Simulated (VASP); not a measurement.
# Hf2S (C2/c) in VASP: further runs

The runs below take Hf2S through single point, with PBEsol.

All numbers are computed with VASP 6.6.1; they aren't measurements. Logs are shortened: lines on timing, memory, paths and dates and some standing lists are left out, and cuts for length are marked.

### Step 1. The cell of the first run

Symmetry: C2/c, No. 15, monoclinic system. Conventional cell: a = 3.347 Å, b = 5.796 Å, c = 11.676 Å, α = 90.00°, β = 92.58°, γ = 90.00°. Hf (site symmetry 1) has 3 S at 2.56 to 2.64 Å and 10 Hf at 2.99 to 3.47 Å within 3.5 Å. Within 3.4 Å of S (site symmetry 2) lie 6 Hf at 2.56 to 2.64 Å and 6 S at 3.35 Å.

### Step 2. Single point, PBEsol (shear of c along a, cell held: +4.5 %, then relaxed in part)

INCAR reads:

```
PREC = Accurate
ENCUT = 520
EDIFF = 1E-6
ISMEAR = 0
SIGMA = 0.1
LREAL = F
LASPH = T
NELM = 80
ALGO = Fast
ISIF = 2
LWAVE = F
LCHARG = F
GGA = PS
NBANDS = 35
```

KPOINTS reads:

```
Automatic mesh
0
Gamma
  12 12 4
```

POSCAR reads:

```
Hf2S
1.0
    3.3465310240      0.0000000000      0.0000000000
   -1.6732655120      2.8981808813      0.0000000000
    0.5248906131      0.0000000000     11.6642358468
Hf S
4 2
Direct
    0.6604767603      0.3307815804      0.8985457524
    0.3296951799      0.6692184196      0.3985457524
    0.6703048201      0.3307815804      0.6014542476
    0.3395232397      0.6692184196      0.1014542476
   -0.0015325856     -0.0030651712      0.7500000000
    0.0015325856      0.0030651712      0.2500000000
```

Potentials or basis: VASP PAW PBE potentials, release 64 (Hf_pv, S).

On the command line:

```sh
cat potpaw_PBE.64/Hf_pv/POTCAR potpaw_PBE.64/S/POTCAR > POTCAR
mpirun -np 1 vasp_std > vasp.out
```

OUTCAR:

```text
PREC = Accurate
   ENCUT = 520
   EDIFF = 1E-6
   ISMEAR = 0
   LREAL = F
   LASPH = T
   NELM = 80
   ISIF = 2
   GGA = PS

 ion  position               nearest neighbor table
   1  0.660  0.331  0.899-   5 2.56   5 2.59   5 2.64   4 2.99   4 3.05   4 3.14   3 3.47
   2  0.330  0.669  0.399-   6 2.56   6 2.59   6 2.64   3 2.99   3 3.05   3 3.14   4 3.47
   3  0.670  0.331  0.601-   5 2.56   5 2.59   5 2.64   2 2.99   2 3.05   2 3.14   1 3.47
   4  0.340  0.669  0.101-   6 2.56   6 2.59   6 2.64   1 2.99   1 3.05   1 3.14   2 3.47
   5  0.998  0.997  0.750-   1 2.56   3 2.56   3 2.59   1 2.59   3 2.64   1 2.64
   6  0.002  0.003  0.250-   4 2.56   2 2.56   2 2.59   4 2.59   2 2.64   4 2.64

  LATTYP: Found a base centered monoclinic cell.
 ALAT       =     3.3465310240
 B/A-ratio  =     1.7320508075
 C/A-ratio  =     3.4889979591
 COS(beta)  =    -0.0449545066

  Lattice vectors:

 A1 = (  -1.6732655120,   2.8981808813,   0.0000000000)
 A2 = (  -1.6732655120,  -2.8981808813,   0.0000000000)
 A3 = (   0.5248906131,   0.0000000000,  11.6642358468)

Analysis of symmetry for initial positions (statically):
=====================================================================
 Subroutine PRICEL returns:
 Original cell was already a primitive cell.

 Routine SETGRP: Setting up the symmetry group for a
 base centered monoclinic supercell.

 Subroutine GETGRP returns: Found  4 space group operations
 (whereof  2 operations were pure point group operations)
 out of a pool of  4 trial point group operations.

The static configuration has the point symmetry S_2 .
 The point group associated with its full space group is C_2h.

Analysis of symmetry for dynamics (positions and initial velocities):
=====================================================================
 Subroutine PRICEL returns:
 Original cell was already a primitive cell.

 Routine SETGRP: Setting up the symmetry group for a
 base centered monoclinic supercell.

 Subroutine GETGRP returns: Found  4 space group operations
 (whereof  2 operations were pure point group operations)
 out of a pool of  4 trial point group operations.

The dynamic configuration has the point symmetry S_2 .
 The point group associated with its full space group is C_2h.

 Subroutine INISYM returns: Found  4 space group operations
 (whereof  2 operations are pure point group operations),
 and found     1 'primitive' translations

----------------------------------------------------------------------------------------

                                     Primitive cell

  volume of cell :     113.1297

  direct lattice vectors                    reciprocal lattice vectors
     3.346531024  0.000000000  0.000000000     0.298816892  0.172522013 -0.013446760
    -1.673265512  2.898180881  0.000000000     0.000000000  0.345044026  0.000000000
     0.524890613  0.000000000 11.664235847     0.000000000  0.000000000  0.085732149

  length of vectors
     3.346531024  3.346531024 11.676039913     0.345305945  0.345044026  0.085732149

  position of ions in fractional coordinates (direct lattice)
     0.660476760  0.330781580  0.898545752
     0.329695180  0.669218420  0.398545752
     0.670304820  0.330781580  0.601454248
     0.339523240  0.669218420  0.101454248
     0.998467414  0.996934829  0.750000000
     0.001532586  0.003065171  0.250000000

  ion indices of the primitive-cell ions
   primitive index   ion index
                 1           1
                 2           2
                 3           3
                 4           4
                 5           5
                 6           6

----------------------------------------------------------------------------------------

 KPOINTS: Automatic mesh

Automatic generation of k-mesh.
 Grid dimensions read from file:
 generate k-points for:   12   12    4

 Generating k-lattice:

  Cartesian coordinates                     Fractional coordinates (reciprocal lattice)
     0.024901408  0.014376834 -0.001120563     0.083333333 -0.000000000  0.000000000
     0.000000000  0.028753669  0.000000000     0.000000000  0.083333333  0.000000000
     0.000000000  0.000000000  0.021433037     0.000000000  0.000000000  0.250000000

  Length of vectors
     0.028775495  0.028753669  0.021433037

  Shift w.r.t. Gamma in fractional coordinates (k-lattice)
     0.000000000  0.000000000  0.000000000

 Subroutine IBZKPT returns following result:
 ===========================================

 Found    164 irreducible k-points:

 Following reciprocal coordinates:
            Coordinates               Weight
  0.000000  0.000000  0.000000      1.000000
  0.083333  0.000000  0.000000      4.000000
  0.166667  0.000000  0.000000      4.000000
  0.250000  0.000000  0.000000      4.000000
  0.333333  0.000000  0.000000      4.000000
  0.416667  0.000000  0.000000      4.000000
[... 16 lines left out ...]
  0.333333  0.166667  0.000000      4.000000
  0.416667  0.166667  0.000000      4.000000
 [... further k-points ...]
   k-points           NKPTS =    164   k-points in BZ     NKDIM =    164   number of bands    NBANDS=     35
   number of dos      NEDOS =    301   number of ions     NIONS =      6
   total plane-waves  NPLWV =  70560
   dimension x,y,z NGX =    28 NGY =   28 NGZ =   90
   dimension x,y,z NGXF=    56 NGYF=   56 NGZF=  180
   ions per type =               4   2
   NGX,Y,Z   is equivalent  to a cutoff of  13.91, 13.91, 12.81 a.u.
   NGXF,Y,Z  is equivalent  to a cutoff of  27.82, 27.82, 25.63 a.u.
 SYSTEM =  unknown system
   PREC   = accura    normal or accurate (medium, high low for compatibility)
   ISTART =      0    job   : 0-new  1-cont  2-samecut
   ICHARG =      2    charge: 1-file 2-atom 10-const
   ISPIN  =      1    spin polarized calculation?
   LNONCOLLINEAR =      F non collinear calculations
   LSORBIT =      F    spin-orbit coupling
   LASPH  =      T    aspherical Exc in radial PAW
   ENCUT  =  520.0 eV  38.22 Ry    6.18 a.u.   6.22  6.22 21.71*2*pi/ulx,y,z
   NELM   =     80;   NELMIN=  2; NELMDL= -5     # of ELM steps
   EDIFF  = 0.1E-05   stopping-criterion for ELM
   LREAL  =      F    real-space projection
   EDIFFG = 0.1E-04   stopping-criterion for IOM
   NSW    =      0    number of steps for IOM
   IBRION =     -1    ionic relax: 0-MD 1-quasi-New 2-CG
   NFREE  =      0    steps in history (QN), initial steepest desc. (CG)
   ISIF   =      2    stress and relaxation
   ISYM   =      2    0-nonsym 1-usesym 2-fastsym
   POTIM  = 0.5000    time-step for ionic-motion
   TEBEG  =    0.0;   TEEND  =   0.0 temperature during run
   PSTRESS=    0.0 pullay stress
   NELECT =      52.0000    total number of electrons
   NUPDOWN=      -1.0000    fix difference up-down
   EMIN   =  10.00;   EMAX   =-10.00  energy-range for DOS
   EFERMI =   0.00;   METHOD = LEGACY
   ISMEAR =     0;   SIGMA  =   0.10  broadening in eV -4-tet -1-fermi 0-gaus
   EFERMI_NEDOS =   21; number of points for ismear=-14 and -15
   IALGO  =     68    algorithm
   IMIX   =      4    mixing-type and parameters
     AMIX     =   0.40;   BMIX     =  1.00
     AMIX_MAG =   1.60;   BMIX_MAG =  1.00
  volume/ion in A,a.u.               =      18.85       127.24
  Fermi-wavevector in a.u.,A,eV,Ry     =   1.263428  2.387532 21.718294  1.596250
  Thomas-Fermi vector in A             =   2.396785
   LORBIT       =      0    0 simple, 1 ext, 2 COOP (PROOUT), +10 PAW based schemes
   GGA     = PS    functional components
   LHFCALC =     F    Hartree Fock is set to
   AEXX    =    0.0000 exact exchange contribution
   IVDW    =     0    specifies the selected vdW correction
   LEPSILON=     F    determine dielectric tensor
   LRPA    =     F    only Hartree local field effects (RPA)
 non-spin polarized calculation
 RMM-DIIS sequential band-by-band and
 Gauss-broadening in eV      SIGMA  =   0.10
  energy-cutoff  :      520.00
  volume of cell :      113.13
 maximum number of plane-waves:      3071
 NGX is ok and might be reduce to    28
   NGX = 13   NGY = 13   NGZ = 43

 number of electron      52.0000003 magnetization

 Free energy of the ion-electron system (eV)
  ---------------------------------------------------
  ext. energy  EPLUGINS =         0.00000000
  ---------------------------------------------------
  free energy    TOTEN  =       -57.38593998 eV

  energy without entropy =      -57.37158530  energy(sigma->0) =      -57.37876264

 E-fermi :   6.4314     XC(G=0): -11.6075

 val. band max:        6.4285959332   @ k =   0.5000  -0.4167   0.2500
 cond. band min:       6.4366822185   @ k =  -0.4167   0.5000   0.2500
 fundamental gap:      0.0080862854
 Fermi energy:         6.4314424540

 k-point     1 :       0.0000    0.0000    0.0000
  band No.  band energies     occupation
      1     -24.7539      2.00000
      2     -24.6187      2.00000
      3     -24.2876      2.00000
      4     -24.1872      2.00000
      5     -24.1852      2.00000
      6     -24.1581      2.00000
[... 27 lines left out ...]
     34       9.1281      0.00000
     35       9.5413      0.00000

 k-point     2 :       0.0833    0.0000    0.0000
  band No.  band energies     occupation
      1     -24.7432      2.00000
      2     -24.6111      2.00000
      3     -24.3128      2.00000
      4     -24.2206      2.00000
      5     -24.1930      2.00000
      6     -24.1790      2.00000
[... 27 lines left out ...]
     34       8.9109      0.00000
     35       9.3352      0.00000

 k-point     3 :       0.1667    0.0000    0.0000
  band No.  band energies     occupation
      1     -24.7141      2.00000
      2     -24.5918      2.00000
      3     -24.3799      2.00000
      4     -24.3046      2.00000
      5     -24.2142      2.00000
      6     -24.2018      2.00000
[... 27 lines left out ...]
     34       9.1165      0.00000
     35       9.1602      0.00000

 k-point     4 :       0.2500    0.0000    0.0000
  band No.  band energies     occupation
      1     -24.6772      2.00000
      2     -24.5734      2.00000
      3     -24.4675      2.00000
      4     -24.4052      2.00000
      5     -24.2777      2.00000
      6     -24.2441      2.00000
[... 27 lines left out ...]
     34       9.4694      0.00000
     35       9.5648      0.00000

 k-point     5 :       0.3333    0.0000    0.0000
  band No.  band energies     occupation
      1     -24.6516      2.00000
      2     -24.5856      2.00000
      3     -24.5400      2.00000
      4     -24.5006      2.00000
      5     -24.3413      2.00000
      6     -24.2859      2.00000
[... 638 lines left out ...]
 k-point    22 :       0.2500    0.1667    0.0000
  band No.  band energies     occupation
      1     -24.6355      2.00000
      2     -24.5747      2.00000
      3     -24.5390      2.00000
      4     -24.4846      2.00000
      5     -24.4148      2.00000
      6     -24.3490      2.00000
[... 27 lines left out ...]
     34       9.7759      0.00000
     35      10.4608      0.00000

 k-point    23 :       0.3333    0.1667    0.0000
  band No.  band energies     occupation
      1     -24.6294      2.00000
      2     -24.6081      2.00000
      3     -24.5574      2.00000
      4     -24.5362      2.00000
      5     -24.4207      2.00000
      6     -24.3630      2.00000
[... 27 lines left out ...]
     34      10.4090      0.00000
     35      10.8176      0.00000

 k-point    24 :       0.4167    0.1667    0.0000
  band No.  band energies     occupation
      1     -24.6283      2.00000
      2     -24.6242      2.00000
      3     -24.5660      2.00000
      4     -24.5529      2.00000
      5     -24.4092      2.00000
      6     -24.3699      2.00000
[... 27 lines left out ...]
     34      10.6048      0.00000
     35      10.9729      0.00000

 [... further k-points ...]

------------------------ aborting loop because EDIFF is reached ----------------------------------------

  FORCE on cell =-STRESS in cart. coord.  units (eV):
  Direction    XX          YY          ZZ          XY          YZ          ZX
  --------------------------------------------------------------------------------------
  -------------------------------------------------------------------------------------
  Total       -0.4223030     -0.2121628      0.0468990      0.0000000      0.0000000     -3.2677058
  in kB       -5.9807834     -3.0047138      0.6641983      0.0000000      0.0000000    -46.2782463
  external PRESSURE =      -2.7737663 kB  Pullay stress =       0.0000000 kB

 VOLUME and BASIS-vectors are now :
 -----------------------------------------------------------------------------
  energy-cutoff  :      520.00
  volume of cell :      113.13
      direct lattice vectors                 reciprocal lattice vectors
     3.346531024  0.000000000  0.000000000     0.298816892  0.172522013 -0.013446760
    -1.673265512  2.898180881  0.000000000     0.000000000  0.345044026  0.000000000
     0.524890613  0.000000000 11.664235847     0.000000000  0.000000000  0.085732149

 POSITION                                       TOTAL-FORCE (eV/Angst)
 -----------------------------------------------------------------------------------
      2.12846      0.95866     10.48085        -0.006588      0.002301     -0.008919
      0.19275      1.93952      4.64873        -0.006588     -0.002301     -0.008919
      2.00541      0.95866      7.01550         0.006588      0.002301      0.008919
      0.06970      1.93952      1.18339         0.006588     -0.002301      0.008919
      2.06693      2.88930      8.74818         0.000000     -0.003321      0.000000
      0.13122      0.00888      2.91606        -0.000000      0.003321     -0.000000
 -----------------------------------------------------------------------------------
    total drift:                                0.000000     -0.000000      0.000000

  FREE ENERGIE OF THE ION-ELECTRON SYSTEM (eV)
  ---------------------------------------------------
  free  energy   TOTEN  =       -57.3859399784 eV

  energy  without entropy=      -57.3715853003  energy(sigma->0) =      -57.37876264
```

Run time: 19 min. Hardware: 1 thread of Oxide Virtual Turin-like, shared host; peak memory 0.58 GiB.

What came out:

* Free energy: -57.3859 eV
* Pressure: -0.3 GPa
* Largest force: 0.011 eV/Å
* Band gap on the k mesh: zero (bands 26 and 27 overlap by 1.05 eV)

Forces on the atoms (eV/Å):
```
Hf  -0.007  0.002 -0.009
Hf  -0.007 -0.002 -0.009
Hf   0.007  0.002  0.009
Hf   0.007 -0.002  0.009
S    0.000 -0.003  0.000
S    0.000  0.003  0.000
```

Caveat: the cell differs from its parent crystal (shear of c along a, cell held: +4.5 %, then relaxed in part); the PAW data sets were made with another functional, which shifts forces and pressure a little; spin-orbit coupling is left out, which moves the levels of the heavy elements.

### Step 3. Single point, PBEsol (shear of c along a, cell held: +6.0 %, then relaxed in part)

INCAR reads:

```
PREC = Accurate
ENCUT = 520
EDIFF = 1E-6
ISMEAR = 0
SIGMA = 0.1
LREAL = False
LASPH = True
NELM = 100
ALGO = Fast
ISIF = 2
LWAVE = False
LCHARG = False
GGA = PS
NBANDS = 35
```

KPOINTS is that of step 2.

POSCAR reads:

```
Hf2S
1.0
    3.3465310240      0.0000000000      0.0000000000
   -1.6732655120      2.8981808813      0.0000000000
    0.6998541508      0.0000000000     11.6642358468
Hf S
4 2
Direct
    0.6573108223      0.3287368031      0.8984721257
    0.3285740192      0.6712631969      0.3984721257
    0.6714259808      0.3287368031      0.6015278743
    0.3426891777      0.6712631969      0.1015278743
   -0.0027506298     -0.0055012597      0.7500000000
    0.0027506298      0.0055012597      0.2500000000
```

Potentials or basis: VASP PAW PBE potentials, release 64 (Hf_pv, S).

On the command line:

```sh
cat potpaw_PBE.64/Hf_pv/POTCAR potpaw_PBE.64/S/POTCAR > POTCAR
mpirun -np 1 vasp_std > vasp.out
```

It took 19 min on 1 thread of Oxide Virtual Turin-like, shared host; peak memory 0.58 GiB.

Results (log left out):

| Property | Result |
| --- | --- |
| Free energy | -57.3294 eV |
| Pressure | -0.2 GPa |
| Largest force | 0.011 eV/Å |
| Band gap on the k mesh | zero (bands 26 and 27 overlap by 1.08 eV) |

Forces in eV/Å, atoms in the order of the input:
```
Hf  -0.006  0.004 -0.009
Hf  -0.006 -0.004 -0.009
Hf   0.006  0.004  0.009
Hf   0.006 -0.004  0.009
S    0.000 -0.005  0.000
S    0.000  0.005  0.000
```

Stress tensor (GPa, compression positive):
```
-0.73  0.00 -6.06
 0.00 -0.19  0.00
-6.06  0.00  0.43
```

Levels at points of the mesh, in eV from the Fermi level:
```csv
k point,band 23,band 24,band 25,band 26,band 27,band 28,band 29,band 30
"(0.00, 0.00, 0.00)",-1.50,-0.14,-0.01,0.50,0.52,0.58,0.59,0.87
"(0.50, 0.00, 0.00)",-1.73,-1.27,-1.20,-0.63,-0.55,0.91,1.06,2.68
"(0.00, 0.50, 0.00)",-1.71,-1.31,-1.14,-0.64,-0.57,0.95,0.98,2.71
"(0.00, 0.00, 0.50)",-1.13,-1.13,0.41,0.41,0.45,0.45,1.42,1.42
"(0.50, 0.00, 0.50)",-1.77,-1.69,-1.08,-0.78,0.13,0.53,1.42,1.56
"(0.00, 0.50, 0.50)",-1.73,-1.73,-0.93,-0.93,0.28,0.28,1.51,1.51
```

Caveat: the cell differs from its parent crystal (shear of c along a, cell held: +6.0 %, then relaxed in part); the PAW data sets were made with another functional, which shifts forces and pressure a little; spin-orbit coupling is left out, which moves the levels of the heavy elements.
